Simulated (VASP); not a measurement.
# Ti3Zn (R-3m) in VASP: notebook

Ti3Zn is run at these levels: LDA; tasks: single point.

Everything below comes from runs of VASP 6.6.1. Logs are shortened: lines on timing, memory, paths and dates and some standing lists are left out, and cuts for length are marked.

## Step 1: The cell of the first run

It takes space group R-3m (No. 166, trigonal). Conventional cell: a = 5.826 Å, b = 5.826 Å, c = 6.586 Å, α = 90.00°, β = 90.00°, γ = 120.00°. Within 3.6 Å of Ti (site symmetry 2/m) lie 8 Ti at 2.77 to 2.91 Å and 4 Zn at 2.77 to 2.91 Å. Within 3.6 Å of Zn (site symmetry -3m) lie 12 Ti at 2.77 to 2.91 Å.

## Step 2: Single point, LDA (16.14 Å³/atom)

File INCAR:

```
  PREC = Accurate
  ENCUT = 520
  EDIFF = 1E-6
  ISMEAR = 0
  SIGMA = 0.15
  LREAL = False
  LASPH = True
  NELM = 60
  ALGO = Fast
  ISIF = 2
  LWAVE = False
  LCHARG = True
  GGA = CA
  LELF = True
  LVHAR = True
  NBANDS = 32
```

File KPOINTS:

```
Automatic mesh
0
Gamma
  12 12 12
```

File POSCAR:

```
Ti3Zn
1.0
    4.0141378799     -0.1057436253     -0.1057436253
   -0.1057436253      4.0141378799     -0.1057436253
   -0.1057436253     -0.1057436253      4.0141378799
Ti Zn
3 1
Direct
    0.0000000000      0.5000000000      0.5000000000
    0.5000000000      0.0000000000      0.5000000000
    0.5000000000      0.5000000000      0.0000000000
    0.0000000000      0.0000000000      0.0000000000
```

Potentials or basis: VASP PAW LDA potentials, release 64 (Ti_sv, Zn).

Command:

```
> cat potpaw_LDA.64/Ti_sv/POTCAR potpaw_LDA.64/Zn/POTCAR > POTCAR
> mpirun -np 1 vasp_std > vasp.out
```

OUTCAR:

```text
PREC = Accurate
   ENCUT = 520
   EDIFF = 1E-6
   ISMEAR = 0
   LREAL = False
   LASPH = True
   NELM = 60
   ISIF = 2
   GGA = CA

 ion  position               nearest neighbor table
   1  0.000  0.500  0.500-   2 2.77   2 2.77   4 2.77   4 2.77   3 2.77   3 2.77   4 2.91   3 2.91
                             2 2.91   3 2.91   4 2.91   2 2.91
   2  0.500  0.000  0.500-   1 2.77   1 2.77   4 2.77   3 2.77   4 2.77   3 2.77   3 2.91   3 2.91
                             1 2.91   4 2.91   4 2.91   1 2.91
   3  0.500  0.500  0.000-   4 2.77   4 2.77   1 2.77   2 2.77   1 2.77   2 2.77   4 2.91   1 2.91
                             1 2.91   4 2.91   2 2.91   2 2.91
   4  0.000  0.000  0.000-   3 2.77   3 2.77   1 2.77   1 2.77   2 2.77   2 2.77   3 2.91   1 2.91
                             2 2.91   3 2.91   2 2.91   1 2.91

  LATTYP: Found a trigonal (rhomboedric) cell.
 ALAT       =     4.0169224971
 COS(alpha) =    -0.0519195955

  Lattice vectors:

 A1 = (   4.0141378799,  -0.1057436253,  -0.1057436253)
 A2 = (  -0.1057436253,   4.0141378799,  -0.1057436253)
 A3 = (  -0.1057436253,  -0.1057436253,   4.0141378799)

Analysis of symmetry for initial positions (statically):
=====================================================================
 Subroutine PRICEL returns:
 Original cell was already a primitive cell.

 Routine SETGRP: Setting up the symmetry group for a
 trigonal (rhombohedral) supercell.

 Subroutine GETGRP returns: Found 12 space group operations
 (whereof 12 operations were pure point group operations)
 out of a pool of 12 trial point group operations.

The static configuration has the point symmetry D_3d.

Analysis of symmetry for dynamics (positions and initial velocities):
=====================================================================
 Subroutine PRICEL returns:
 Original cell was already a primitive cell.

 Routine SETGRP: Setting up the symmetry group for a
 trigonal (rhombohedral) supercell.

 Subroutine GETGRP returns: Found 12 space group operations
 (whereof 12 operations were pure point group operations)
 out of a pool of 12 trial point group operations.

The dynamic configuration has the point symmetry D_3d.

 Subroutine INISYM returns: Found 12 space group operations
 (whereof 12 operations are pure point group operations),
 and found     1 'primitive' translations

----------------------------------------------------------------------------------------

                                     Primitive cell

  volume of cell :      64.5440

  direct lattice vectors                    reciprocal lattice vectors
     4.014137880 -0.105743625 -0.105743625     0.249475105  0.006749678  0.006749678
    -0.105743625  4.014137880 -0.105743625     0.006749678  0.249475105  0.006749678
    -0.105743625 -0.105743625  4.014137880     0.006749678  0.006749678  0.249475105

  length of vectors
     4.016922497  4.016922497  4.016922497     0.249657655  0.249657655  0.249657655

  position of ions in fractional coordinates (direct lattice)
     0.000000000  0.500000000  0.500000000
     0.500000000  0.000000000  0.500000000
     0.500000000  0.500000000  0.000000000
     0.000000000  0.000000000  0.000000000

  ion indices of the primitive-cell ions
   primitive index   ion index
                 1           1
                 2           2
                 3           3
                 4           4

----------------------------------------------------------------------------------------

 KPOINTS: Automatic mesh

Automatic generation of k-mesh.
 Grid dimensions read from file:
 generate k-points for:   12   12   12

 Generating k-lattice:

  Cartesian coordinates                     Fractional coordinates (reciprocal lattice)
     0.020789592  0.000562473  0.000562473     0.083333333  0.000000000  0.000000000
     0.000562473  0.020789592  0.000562473     0.000000000  0.083333333  0.000000000
     0.000562473  0.000562473  0.020789592     0.000000000  0.000000000  0.083333333

  Length of vectors
     0.020804805  0.020804805  0.020804805

  Shift w.r.t. Gamma in fractional coordinates (k-lattice)
     0.000000000  0.000000000  0.000000000

 Subroutine IBZKPT returns following result:
 ===========================================

 Found    189 irreducible k-points:

 Following reciprocal coordinates:
            Coordinates               Weight
  0.000000  0.000000  0.000000      1.000000
  0.083333 -0.000000 -0.000000      6.000000
  0.166667 -0.000000 -0.000000      6.000000
  0.250000 -0.000000 -0.000000      6.000000
  0.333333 -0.000000 -0.000000      6.000000
  0.416667 -0.000000 -0.000000      6.000000
[... 16 lines left out ...]
  0.500000  0.166667 -0.000000     12.000000
 -0.416667  0.166667  0.000000     12.000000
 [... further k-points ...]
   k-points           NKPTS =    189   k-points in BZ     NKDIM =    189   number of bands    NBANDS=     32
   number of dos      NEDOS =    301   number of ions     NIONS =      4
   total plane-waves  NPLWV =  27000
   dimension x,y,z NGX =    30 NGY =   30 NGZ =   30
   dimension x,y,z NGXF=    60 NGYF=   60 NGZF=   60
   ions per type =               3   1
   NGX,Y,Z   is equivalent  to a cutoff of  12.42, 12.42, 12.42 a.u.
   NGXF,Y,Z  is equivalent  to a cutoff of  24.83, 24.83, 24.83 a.u.
 SYSTEM =  unknown system
   PREC   = accura    normal or accurate (medium, high low for compatibility)
   ISTART =      0    job   : 0-new  1-cont  2-samecut
   ICHARG =      2    charge: 1-file 2-atom 10-const
   ISPIN  =      1    spin polarized calculation?
   LNONCOLLINEAR =      F non collinear calculations
   LSORBIT =      F    spin-orbit coupling
   LASPH  =      T    aspherical Exc in radial PAW
   ENCUT  =  520.0 eV  38.22 Ry    6.18 a.u.   7.47  7.47  7.47*2*pi/ulx,y,z
   NELM   =     60;   NELMIN=  2; NELMDL= -5     # of ELM steps
   EDIFF  = 0.1E-05   stopping-criterion for ELM
   LREAL  =      F    real-space projection
[... 7 lines left out ...]
   TEBEG  =    0.0;   TEEND  =   0.0 temperature during run
   PSTRESS=    0.0 pullay stress
   NELECT =      48.0000    total number of electrons
   NUPDOWN=      -1.0000    fix difference up-down
   EMIN   =  10.00;   EMAX   =-10.00  energy-range for DOS
   EFERMI =   0.00;   METHOD = LEGACY
   ISMEAR =     0;   SIGMA  =   0.15  broadening in eV -4-tet -1-fermi 0-gaus
   EFERMI_NEDOS =   21; number of points for ismear=-14 and -15
   IALGO  =     68    algorithm
   IMIX   =      4    mixing-type and parameters
     AMIX     =   0.40;   BMIX     =  1.00
     AMIX_MAG =   1.60;   BMIX_MAG =  1.00
  volume/ion in A,a.u.               =      16.14       108.89
  Fermi-wavevector in a.u.,A,eV,Ry     =   1.483212  2.802865 29.931707  2.199918
  Thomas-Fermi vector in A             =   2.596902
   LORBIT       =      0    0 simple, 1 ext, 2 COOP (PROOUT), +10 PAW based schemes
   GGA     = CA    functional components
   LHFCALC =     F    Hartree Fock is set to
   AEXX    =    0.0000 exact exchange contribution
   IVDW    =     0    specifies the selected vdW correction
   LEPSILON=     F    determine dielectric tensor
   LRPA    =     F    only Hartree local field effects (RPA)
 non-spin polarized calculation
 RMM-DIIS sequential band-by-band and
 Gauss-broadening in eV      SIGMA  =   0.15
  energy-cutoff  :      520.00
  volume of cell :       64.54
 maximum number of plane-waves:      1756
 NGX is ok and might be reduce to    30

 number of electron      48.0000015 magnetization

 Free energy of the ion-electron system (eV)
  ---------------------------------------------------
  ext. energy  EPLUGINS =         0.00000000
  ---------------------------------------------------
  free energy    TOTEN  =       -27.93893182 eV

  energy without entropy =      -27.89611739  energy(sigma->0) =      -27.91752460

 E-fermi :   7.0265     XC(G=0): -12.0114

 val. band max:        7.0218415183   @ k =   0.4167   0.4167  -0.0000
 cond. band min:       7.0306304342   @ k =   0.5000   0.2500   0.0000
 fundamental gap:      0.0087889159
 Fermi energy:         7.0265332670

 k-point     1 :       0.0000    0.0000    0.0000
  band No.  band energies     occupation
      1     -48.9180      2.00000
      2     -48.7416      2.00000
      3     -48.7416      2.00000
      4     -25.8061      2.00000
      5     -25.8061      2.00000
      6     -25.6778      2.00000
[... 24 lines left out ...]
     31      10.1799      0.00000
     32      10.1799      0.00000

 k-point     2 :       0.0833   -0.0000   -0.0000
  band No.  band energies     occupation
      1     -48.9153      2.00000
      2     -48.7443      2.00000
      3     -48.7416      2.00000
      4     -25.8005      2.00000
      5     -25.7964      2.00000
      6     -25.6731      2.00000
[... 24 lines left out ...]
     31      10.1207      0.00000
     32      10.1788      0.00000

 k-point     3 :       0.1667   -0.0000   -0.0000
  band No.  band energies     occupation
      1     -48.9076      2.00000
      2     -48.7520      2.00000
      3     -48.7415      2.00000
      4     -25.7850      2.00000
      5     -25.7680      2.00000
      6     -25.6594      2.00000
[... 24 lines left out ...]
     31       9.9456      0.00000
     32      10.1718      0.00000

 k-point     4 :       0.2500   -0.0000   -0.0000
  band No.  band energies     occupation
      1     -48.8955      2.00000
      2     -48.7641      2.00000
      3     -48.7413      2.00000
      4     -25.7621      2.00000
      5     -25.7230      2.00000
      6     -25.6380      2.00000
[... 654 lines left out ...]
     31       9.3664      0.00000
     32       9.7266      0.00000

 k-point    23 :       0.5000    0.1667   -0.0000
  band No.  band energies     occupation
      1     -48.8518      2.00000
      2     -48.8003      2.00000
      3     -48.7482      2.00000
      4     -25.6905      2.00000
      5     -25.6360      2.00000
      6     -25.5824      2.00000
[... 24 lines left out ...]
     31       9.3106      0.00000
     32       9.6607      0.00000

 k-point    24 :      -0.4167    0.1667    0.0000
  band No.  band energies     occupation
      1     -48.8619      2.00000
      2     -48.7898      2.00000
      3     -48.7485      2.00000
      4     -25.7195      2.00000
      5     -25.6556      2.00000
      6     -25.5776      2.00000
[... 24 lines left out ...]
     31       9.4469      0.00000
     32       9.7734      0.00000

 [... further k-points ...]

------------------------ aborting loop because EDIFF is reached ----------------------------------------

  FORCE on cell =-STRESS in cart. coord.  units (eV):
  Direction    XX          YY          ZZ          XY          YZ          ZX
  --------------------------------------------------------------------------------------
  -------------------------------------------------------------------------------------
  Total       -3.1882755     -3.1882755     -3.1882755      1.0630692      1.0630692      1.0630692
  in kB      -79.1426417    -79.1426417    -79.1426417     26.3885933     26.3885933     26.3885933
  external PRESSURE =     -79.1426417 kB  Pullay stress =       0.0000000 kB

 VOLUME and BASIS-vectors are now :
 -----------------------------------------------------------------------------
  energy-cutoff  :      520.00
  volume of cell :       64.54
      direct lattice vectors                 reciprocal lattice vectors
     4.014137880 -0.105743625 -0.105743625     0.249475105  0.006749678  0.006749678
    -0.105743625  4.014137880 -0.105743625     0.006749678  0.249475105  0.006749678
    -0.105743625 -0.105743625  4.014137880     0.006749678  0.006749678  0.249475105

 POSITION                                       TOTAL-FORCE (eV/Angst)
 -----------------------------------------------------------------------------------
     -0.10574      1.95420      1.95420        -0.000000      0.000000      0.000000
      1.95420     -0.10574      1.95420         0.000000      0.000000      0.000000
      1.95420      1.95420     -0.10574        -0.000000      0.000000     -0.000000
      0.00000      0.00000      0.00000         0.000000     -0.000000      0.000000
 -----------------------------------------------------------------------------------
    total drift:                                0.000000      0.000000     -0.000000

  FREE ENERGIE OF THE ION-ELECTRON SYSTEM (eV)
  ---------------------------------------------------
  free  energy   TOTEN  =       -27.9389318203 eV

  energy  without entropy=      -27.8961173856  energy(sigma->0) =      -27.91752460
```

Wall time 7.1 min (1 thread of Intel Xeon 6975P-C (Granite Rapids), shared host); peak memory 0.4 GiB.

What came out:

* Free energy: -27.9389 eV
* Pressure: -7.9 GPa
* Band gap on the k mesh: zero (bands 24 and 25 overlap by 0.33 eV)

Stress tensor (GPa, compression positive):
```
-7.91  2.64  2.64
 2.64 -7.91  2.64
 2.64  2.64 -7.91
```

Caveat: the cell stands under tension.

## Step 3: Single point, LDA (16.14 Å³/atom)

File INCAR:

```
SYSTEM = Ti3Zn
PREC = Accurate
ENCUT = 520
EDIFF = 1E-6
ISMEAR = 0
SIGMA = 0.15
LREAL = .FALSE.
LASPH = .TRUE.
NELM = 100
ALGO = Fast
ISIF = 2
LWAVE = .FALSE.
LCHARG = .FALSE.
NBANDS = 32
```

File KPOINTS:

```
regular mesh
0
G
  12 12 12
  0 0 0
```

File POSCAR:

```
Ti3Zn
1.0
    4.0141939464      0.1087028359      0.1087028359
    0.1087028359      4.0141939464      0.1087028359
    0.1087028359      0.1087028359      4.0141939464
Ti Zn
3 1
Direct
    0.0000000000      0.5000000000      0.5000000000
    0.5000000000      0.0000000000      0.5000000000
    0.5000000000      0.5000000000      0.0000000000
    0.0000000000      0.0000000000      0.0000000000
```

Potentials or basis: VASP PAW LDA potentials, release 64 (Ti_sv, Zn).

Command:

```
> cat potpaw_LDA.64/Ti_sv/POTCAR potpaw_LDA.64/Zn/POTCAR > POTCAR
> mpirun -np 1 vasp_std > vasp.out
```

Wall time 7.3 min (1 thread of Intel Xeon 6975P-C (Granite Rapids), shared host); peak memory 0.4 GiB.

It converged, with:

```
Free energy            : -27.9151 eV
Pressure               : -7.9 GPa
Band gap on the k mesh : zero (bands 24 and 25 overlap by 0.51 eV)
```

Stress tensor (GPa, compression positive):
```
-7.88 -3.62 -3.62
-3.62 -7.88 -3.62
-3.62 -3.62 -7.88
```

Levels at points of the mesh, in eV from the Fermi level:
```
           k point  band 20  band 21  band 22  band 23  band 24  band 25  band 26  band 27  band 28  band 29
(0.00, 0.00, 0.00)    -1.19    -1.06    -1.06    -0.85    -0.85     1.63     1.98     1.98     2.14     2.28
(0.50, 0.00, 0.00)    -1.86    -1.01    -0.76    -0.67     0.20     0.70     0.70     1.10     1.48     1.72
(0.50, 0.50, 0.00)    -2.50    -1.26    -1.11    -0.41    -0.16     0.07     0.84     0.93     1.44     1.72
(0.50, 0.50, 0.50)    -1.50    -1.50    -0.73    -0.08    -0.08     0.51     0.51     1.15     1.22     1.50
```

Caveat: the cell stands under tension.
